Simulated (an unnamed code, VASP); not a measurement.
# One calculation of MoS2, two programs

```xyz
6
Lattice="3.1600 0.0000 0.0000 -1.5800 2.7366 0.0000 0.0000 0.0000 27.2770" Properties=species:S:1:pos:R:3 pbc="T T T"
S     1.5800    0.9122    9.0000
S     1.5800    0.9122   12.1300
S     0.0000    1.8244   15.1470
S     0.0000    1.8244   18.2770
Mo    0.0000    1.8244   10.5650
Mo    1.5800    0.9122   16.7120
```

Alike in both runs: task relaxation of the atoms; functional PBE; dispersion D3(BJ); k mesh 12 × 12 × 1; occupations gaussian, width 0.02 eV; no spin polarisation.

|  | VASP | unnamed code |
| --- | --- | --- |
| version | VASP 6.6.1 | unnamed code |
| potentials or method | VASP PAW PBE potentials, release 64 (S, Mo_sv) | scalar-relativistic, plane waves, PAW |
| plane-wave cutoff (eV) | 520 | 420 |
| valence electrons in the cell | 52 | 52 |

The unnamed code gave:

```
gap on the k mesh at the Fermi level, each at its own relaxed structure (eV) : 1.20
```

**Question.** Estimate VASP's values.

**Answer.** gap on the k mesh at the Fermi level, each at its own relaxed structure (eV): 1.21.

The unnamed code's warnings: slab cell height set.

Time and hardware:

- unnamed code: 14 s of wall time on 4 threads of an Intel Xeon 6975P-C (Granite Rapids), started by `dft run input.yaml --threads 4 --pin off --max-ram 14336MiB --backend cpu --events-out ev --progress --plain --runs-dir out`.

Each run was timed once on a host shared with other jobs, which can slow it. The unnamed code's time covers its whole relaxation, of 6 steps. The unnamed code was a development build.
